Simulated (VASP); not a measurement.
Here is a VASP 6.6.1 calculation.

The input POSCAR:

```
Ba
1.0
    0.0000000000      4.2032183964      4.2032183964
    4.2032183964      0.0000000000      4.2032183964
    4.2032183964      4.2032183964      0.0000000000
Ba
2
Direct
    0.5000000000      0.5000000000      0.5000000000
    0.7500000000      0.7500000000      0.7500000000
```

Contents of INCAR.step1:

```
SYSTEM = Ba
  ALGO = Normal
  EDIFF = 1E-5
  ENCUT = 550
  GGA = PE
  GGA_COMPAT = .False.
  ISMEAR = 0
  LASPH = .True.
  LCHARG = .False.
  LREAL = .False.
  LWAVE = .True.
  NBANDS = 17
  NELM = 120
  PREC = Accurate
  SIGMA = 0.1
```

File INCAR.step2:

```
SYSTEM = Ba
  ALGO = Normal
  EDIFF = 1E-6
  ENCUT = 550
  GGA_COMPAT = .False.
  ISIF = 2
  ISMEAR = 0
  ISTART = 1
  LASPH = .True.
  LCHARG = .False.
  LMIXTAU = .True.
  LREAL = .False.
  LWAVE = .False.
  METAGGA = R2SCAN
  NBANDS = 17
  NELM = 120
  PREC = Accurate
  SIGMA = 0.1
```

File KPOINTS:

```
k-points
0
Gamma
  4 4 4
  0 0 0
```

Potentials or basis: VASP PAW PBE potentials, release 64 (Ba_sv).

Run with:

```console
$ cat potpaw_PBE.64/Ba_sv/POTCAR > POTCAR
$ cp INCAR.step1 INCAR
$ mpirun -np 1 vasp_std > vasp.out
$ cp INCAR.step2 INCAR
$ mpirun -np 1 vasp_std > vasp.out
```

Task: Predict the pressure.

Result: -1.0 GPa.

Task: Predict the band gap on the k mesh.

Result: Zero (bands 10 and 11 overlap by 0.24 eV).

Caveat: the PAW data sets were made with another functional, which shifts forces and pressure a little; spin-orbit coupling is left out, which moves the levels of the heavy elements.

Run time: the r2SCAN single point behind this (2 atoms in its input) took 2.4 min of wall time on one MPI rank of Intel Xeon (Emerald Rapids). The host was shared, so the time is rough.
